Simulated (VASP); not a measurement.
# LiPbBr3 (Pm-3m) in VASP: single point with PBE

Aim: the single point of LiPbBr3 with PBE.

Everything below comes from runs of VASP 6.6.1. Logs are shortened: lines on timing, memory, paths and dates and some standing lists are left out, and cuts for length are marked.

## Step 1: The cell of the first run

Symmetry: Pm-3m, No. 221, cubic system. Conventional cell: a = 5.194 Å, b = 5.194 Å, c = 5.194 Å, α = 90.00°, β = 90.00°, γ = 90.00°. Pb (site symmetry m-3m) has 6 Br at 2.60 Å within 3.4 Å. Li (site symmetry m-3m) has 12 Br at 3.67 Å and 8 Pb at 4.50 Å within 4.8 Å. Br (site symmetry 4/mmm) has 2 Pb at 2.60 Å within 3.4 Å.

## Step 2: Single point, PBE

INCAR reads:

```
SYSTEM = LiPbBr3
ALGO = Normal
EDIFF = 1E-6
ENCUT = 750
GGA = PE
GGA_COMPAT = .False.
ISIF = 2
ISMEAR = 1
LASPH = .True.
LCHARG = .False.
LREAL = .False.
LWAVE = .False.
NBANDS = 27
NELM = 120
PREC = Accurate
SIGMA = 0.0271
```

KPOINTS reads:

```
k-points
0
Gamma
  5 5 5
  0 0 0
```

POSCAR reads:

```
LiPbBr3
1.0
    5.1938740000      0.0000000000      0.0000000000
    0.0000000000      5.1938740000      0.0000000000
    0.0000000000      0.0000000000      5.1938740000
Pb Li Br
1 1 3
Direct
    0.5000000000      0.5000000000      0.5000000000
    0.0000000000      0.0000000000      0.0000000000
    0.0000000000      0.5000000000      0.5000000000
    0.5000000000      0.0000000000      0.5000000000
    0.5000000000      0.5000000000      0.0000000000
```

Potentials or basis: VASP PAW PBE potentials, release 64 (Pb_d, Li_sv, Br).

Launch:

```bash
cat potpaw_PBE.64/Pb_d/POTCAR potpaw_PBE.64/Li_sv/POTCAR potpaw_PBE.64/Br/POTCAR > POTCAR
mpirun -np 1 vasp_std > vasp.out
```

OUTCAR:

```text
SYSTEM = LiPbBr3
   EDIFF = 1E-6
   ENCUT = 750
   GGA = PE
   ISIF = 2
   ISMEAR = 1
   LASPH = .True.
   LREAL = .False.
   NELM = 120
   PREC = Accurate

 ion  position               nearest neighbor table
   1  0.500  0.500  0.500-   3 2.60   4 2.60   5 2.60   5 2.60   4 2.60   3 2.60
   2  0.000  0.000  0.000-
   3  0.000  0.500  0.500-   1 2.60   1 2.60
   4  0.500  0.000  0.500-   1 2.60   1 2.60
   5  0.500  0.500  0.000-   1 2.60   1 2.60

  LATTYP: Found a simple cubic cell.
 ALAT       =     5.1938740000

  Lattice vectors:

 A1 = (   5.1938740000,   0.0000000000,   0.0000000000)
 A2 = (   0.0000000000,   5.1938740000,   0.0000000000)
 A3 = (   0.0000000000,   0.0000000000,   5.1938740000)

Analysis of symmetry for initial positions (statically):
=====================================================================
 Subroutine PRICEL returns:
 Original cell was already a primitive cell.

 Routine SETGRP: Setting up the symmetry group for a
 simple cubic supercell.

 Subroutine GETGRP returns: Found 48 space group operations
 (whereof 48 operations were pure point group operations)
 out of a pool of 48 trial point group operations.

The static configuration has the point symmetry O_h .

Analysis of symmetry for dynamics (positions and initial velocities):
=====================================================================
 Subroutine PRICEL returns:
 Original cell was already a primitive cell.

 Routine SETGRP: Setting up the symmetry group for a
 simple cubic supercell.

 Subroutine GETGRP returns: Found 48 space group operations
 (whereof 48 operations were pure point group operations)
 out of a pool of 48 trial point group operations.

The dynamic configuration has the point symmetry O_h .

 Subroutine INISYM returns: Found 48 space group operations
 (whereof 48 operations are pure point group operations),
 and found     1 'primitive' translations

----------------------------------------------------------------------------------------

                                     Primitive cell

  volume of cell :     140.1116

  direct lattice vectors                    reciprocal lattice vectors
     5.193874000  0.000000000  0.000000000     0.192534513  0.000000000  0.000000000
     0.000000000  5.193874000  0.000000000     0.000000000  0.192534513  0.000000000
     0.000000000  0.000000000  5.193874000     0.000000000  0.000000000  0.192534513

  length of vectors
     5.193874000  5.193874000  5.193874000     0.192534513  0.192534513  0.192534513

  position of ions in fractional coordinates (direct lattice)
     0.500000000  0.500000000  0.500000000
     0.000000000  0.000000000  0.000000000
     0.000000000  0.500000000  0.500000000
     0.500000000  0.000000000  0.500000000
     0.500000000  0.500000000  0.000000000

  ion indices of the primitive-cell ions
   primitive index   ion index
                 1           1
                 2           2
                 3           3
                 4           4
                 5           5

----------------------------------------------------------------------------------------

 KPOINTS: k-points

Automatic generation of k-mesh.
 Grid dimensions read from file:
 generate k-points for:    5    5    5

 Generating k-lattice:

  Cartesian coordinates                     Fractional coordinates (reciprocal lattice)
     0.038506903  0.000000000  0.000000000     0.200000000  0.000000000  0.000000000
     0.000000000  0.038506903  0.000000000     0.000000000  0.200000000  0.000000000
     0.000000000  0.000000000  0.038506903     0.000000000  0.000000000  0.200000000

  Length of vectors
     0.038506903  0.038506903  0.038506903

  Shift w.r.t. Gamma in fractional coordinates (k-lattice)
     0.000000000  0.000000000  0.000000000

 Subroutine IBZKPT returns following result:
 ===========================================

 Found     10 irreducible k-points:

 Following reciprocal coordinates:
            Coordinates               Weight
  0.000000  0.000000  0.000000      1.000000
  0.200000  0.000000  0.000000      6.000000
  0.400000  0.000000  0.000000      6.000000
  0.200000  0.200000  0.000000     12.000000
  0.400000  0.200000  0.000000     24.000000
  0.400000  0.400000  0.000000     12.000000
  0.200000  0.200000  0.200000      8.000000
  0.400000  0.200000  0.200000     24.000000
  0.400000  0.400000  0.200000     24.000000
  0.400000  0.400000  0.400000      8.000000
   k-points           NKPTS =     10   k-points in BZ     NKDIM =     10   number of bands    NBANDS=     27
   number of dos      NEDOS =    301   number of ions     NIONS =      5
   total plane-waves  NPLWV = 110592
   dimension x,y,z NGX =    48 NGY =   48 NGZ =   48
   dimension x,y,z NGXF=    96 NGYF=   96 NGZF=   96
   ions per type =               1   1   3
   NGX,Y,Z   is equivalent  to a cutoff of  15.36, 15.36, 15.36 a.u.
   NGXF,Y,Z  is equivalent  to a cutoff of  30.73, 30.73, 30.73 a.u.
 SYSTEM =  LiPbBr3
   PREC   = accura    normal or accurate (medium, high low for compatibility)
   ISTART =      0    job   : 0-new  1-cont  2-samecut
   ICHARG =      2    charge: 1-file 2-atom 10-const
   ISPIN  =      1    spin polarized calculation?
   LNONCOLLINEAR =      F non collinear calculations
   LSORBIT =      F    spin-orbit coupling
   LASPH  =      T    aspherical Exc in radial PAW
   ENCUT  =  750.0 eV  55.12 Ry    7.42 a.u.  11.60 11.60 11.60*2*pi/ulx,y,z
   NELM   =    120;   NELMIN=  2; NELMDL= -5     # of ELM steps
   EDIFF  = 0.1E-05   stopping-criterion for ELM
   LREAL  =      F    real-space projection
   EDIFFG = 0.1E-04   stopping-criterion for IOM
   NSW    =      0    number of steps for IOM
   IBRION =     -1    ionic relax: 0-MD 1-quasi-New 2-CG
   NFREE  =      0    steps in history (QN), initial steepest desc. (CG)
   ISIF   =      2    stress and relaxation
   ISYM   =      2    0-nonsym 1-usesym 2-fastsym
   POTIM  = 0.5000    time-step for ionic-motion
   TEBEG  =    0.0;   TEEND  =   0.0 temperature during run
   PSTRESS=    0.0 pullay stress
   NELECT =      38.0000    total number of electrons
   NUPDOWN=      -1.0000    fix difference up-down
   EMIN   =  10.00;   EMAX   =-10.00  energy-range for DOS
   EFERMI =   0.00;   METHOD = LEGACY
   ISMEAR =     1;   SIGMA  =   0.03  broadening in eV -4-tet -1-fermi 0-gaus
   EFERMI_NEDOS =   21; number of points for ismear=-14 and -15
   IALGO  =     38    algorithm
   IMIX   =      4    mixing-type and parameters
     AMIX     =   0.40;   BMIX     =  1.00
     AMIX_MAG =   1.60;   BMIX_MAG =  1.00
  volume/ion in A,a.u.               =      28.02       189.10
  Fermi-wavevector in a.u.,A,eV,Ry     =   1.059688  2.002520 15.278504  1.122938
  Thomas-Fermi vector in A             =   2.195042
   LORBIT       =      0    0 simple, 1 ext, 2 COOP (PROOUT), +10 PAW based schemes
   GGA     = PE    functional components
   LHFCALC =     F    Hartree Fock is set to
   AEXX    =    0.0000 exact exchange contribution
   IVDW    =     0    specifies the selected vdW correction
   LEPSILON=     F    determine dielectric tensor
   LRPA    =     F    only Hartree local field effects (RPA)
 non-spin polarized calculation
 Methfessel and Paxton  Order N= 1 SIGMA  =   0.03
  energy-cutoff  :      750.00
  volume of cell :      140.11
 maximum number of plane-waves:      6619
 NGX is ok and might be reduce to    48

 number of electron      38.0000012 magnetization

 Free energy of the ion-electron system (eV)
  ---------------------------------------------------
  ext. energy  EPLUGINS =         0.00000000
  ---------------------------------------------------
  free energy    TOTEN  =       -11.92806349 eV

  energy without entropy =      -11.92807606  energy(sigma->0) =      -11.92806768

 E-fermi :   4.3936     XC(G=0):  -8.2327

 val. band max:        4.2138762316   @ k =   0.4000   0.4000   0.4000
 cond. band min:       4.4164335774   @ k =   0.0000   0.0000   0.0000
 fundamental gap:      0.2025573458
 Fermi energy:         4.3936185691

 k-point     1 :       0.0000    0.0000    0.0000
  band No.  band energies     occupation
      1     -45.7964      2.00000
      2     -13.9631      2.00000
      3     -13.9631      2.00000
      4     -13.2792      2.00000
      5     -13.0114      2.00000
      6     -13.0114      2.00000
[... 19 lines left out ...]
     26       9.1286      0.00000
     27       9.1286      0.00000

 k-point     2 :       0.2000    0.0000    0.0000
  band No.  band energies     occupation
      1     -45.7964      2.00000
      2     -13.9624      2.00000
      3     -13.8779      2.00000
      4     -13.1608      2.00000
      5     -13.0144      2.00000
      6     -13.0144      2.00000
[... 19 lines left out ...]
     26       9.8399      0.00000
     27       9.8564      0.00000

 k-point     3 :       0.4000    0.0000    0.0000
  band No.  band energies     occupation
      1     -45.7964      2.00000
      2     -13.9613      2.00000
      3     -13.7696      2.00000
      4     -13.0192      2.00000
      5     -13.0192      2.00000
      6     -13.0113      2.00000
[... 19 lines left out ...]
     26      10.2225      0.00000
     27      10.4383      0.00000

 k-point     4 :       0.2000    0.2000    0.0000
  band No.  band energies     occupation
      1     -45.7964      2.00000
      2     -13.9245      2.00000
      3     -13.8113      2.00000
      4     -13.0654      2.00000
      5     -13.0173      2.00000
      6     -13.0143      2.00000
[... 19 lines left out ...]
     26       9.7324      0.00000
     27      10.1962      0.00000

 k-point     5 :       0.4000    0.2000    0.0000
  band No.  band energies     occupation
      1     -45.7964      2.00000
      2     -13.9129      2.00000
      3     -13.6745      2.00000
      4     -13.0223      2.00000
      5     -13.0191      2.00000
      6     -13.0142      2.00000
[... 19 lines left out ...]
     26       9.5822      0.00000
     27      10.4387      0.00000

 k-point     6 :       0.4000    0.4000    0.0000
  band No.  band energies     occupation
      1     -45.7964      2.00000
      2     -13.8843      2.00000
      3     -13.4282      2.00000
      4     -13.0274      2.00000
      5     -13.0190      2.00000
      6     -13.0190      2.00000
[... 19 lines left out ...]
     26       9.5647      0.00000
     27      10.8378      0.00000

 k-point     7 :       0.2000    0.2000    0.2000
  band No.  band energies     occupation
      1     -45.7964      2.00000
      2     -13.8106      2.00000
      3     -13.8106      2.00000
      4     -13.0178      2.00000
      5     -13.0173      2.00000
      6     -13.0173      2.00000
[... 19 lines left out ...]
     26       9.5500      0.00000
     27      10.1908      0.00000

 k-point     8 :       0.4000    0.2000    0.2000
  band No.  band energies     occupation
      1     -45.7964      2.00000
      2     -13.8095      2.00000
      3     -13.6346      2.00000
      4     -13.0223      2.00000
      5     -13.0222      2.00000
      6     -13.0173      2.00000
[... 19 lines left out ...]
     26       9.2300      0.00000
     27      10.4761      0.00000

 k-point     9 :       0.4000    0.4000    0.2000
  band No.  band energies     occupation
      1     -45.7964      2.00000
      2     -13.7368      2.00000
      3     -13.4278      2.00000
      4     -13.0273      2.00000
      5     -13.0222      2.00000
      6     -13.0221      2.00000
[... 19 lines left out ...]
     26       8.8140      0.00000
     27      10.9525      0.00000

 k-point    10 :       0.4000    0.4000    0.4000
  band No.  band energies     occupation
      1     -45.7964      2.00000
      2     -13.4272      2.00000
      3     -13.4272      2.00000
      4     -13.0272      2.00000
      5     -13.0272      2.00000
      6     -13.0272      2.00000
[... 19 lines left out ...]
     26       8.6512      0.00000
     27      11.0377      0.00000

------------------------ aborting loop because EDIFF is reached ----------------------------------------

  FORCE on cell =-STRESS in cart. coord.  units (eV):
  Direction    XX          YY          ZZ          XY          YZ          ZX
  --------------------------------------------------------------------------------------
  -------------------------------------------------------------------------------------
  Total       15.6796992     15.6796992     15.6796992      0.0000000      0.0000000     -0.0000000
  in kB      179.2974366    179.2974366    179.2974366      0.0000000      0.0000000     -0.0000000
  external PRESSURE =     179.2974366 kB  Pullay stress =       0.0000000 kB

 VOLUME and BASIS-vectors are now :
 -----------------------------------------------------------------------------
  energy-cutoff  :      750.00
  volume of cell :      140.11
      direct lattice vectors                 reciprocal lattice vectors
     5.193874000  0.000000000  0.000000000     0.192534513  0.000000000  0.000000000
     0.000000000  5.193874000  0.000000000     0.000000000  0.192534513  0.000000000
     0.000000000  0.000000000  5.193874000     0.000000000  0.000000000  0.192534513

 POSITION                                       TOTAL-FORCE (eV/Angst)
 -----------------------------------------------------------------------------------
      2.59694      2.59694      2.59694         0.000000      0.000000      0.000000
      0.00000      0.00000      0.00000         0.000000      0.000000      0.000000
      0.00000      2.59694      2.59694         0.000000      0.000000      0.000000
      2.59694      0.00000      2.59694         0.000000      0.000000      0.000000
      2.59694      2.59694      0.00000         0.000000      0.000000      0.000000
 -----------------------------------------------------------------------------------
    total drift:                                0.000000     -0.000000     -0.000000

  FREE ENERGIE OF THE ION-ELECTRON SYSTEM (eV)
  ---------------------------------------------------
  free  energy   TOTEN  =       -11.9280634911 eV

  energy  without entropy=      -11.9280760609  energy(sigma->0) =      -11.92806768
```

Wall time 2.3 min (1 thread of Intel Xeon 8481C, shared host); peak memory 0.34 GiB.

Results:

| Property | Result |
| --- | --- |
| Free energy | -11.9281 eV |
| Pressure | 17.9 GPa |
| Band gap on the k mesh | 0.20 eV (least direct gap 1.01 eV) |

Caveat: the cell stands under pressure; spin-orbit coupling is left out, which moves the levels of the heavy elements; an odd mesh through Γ misses points on the zone boundary, where band edges can lie.
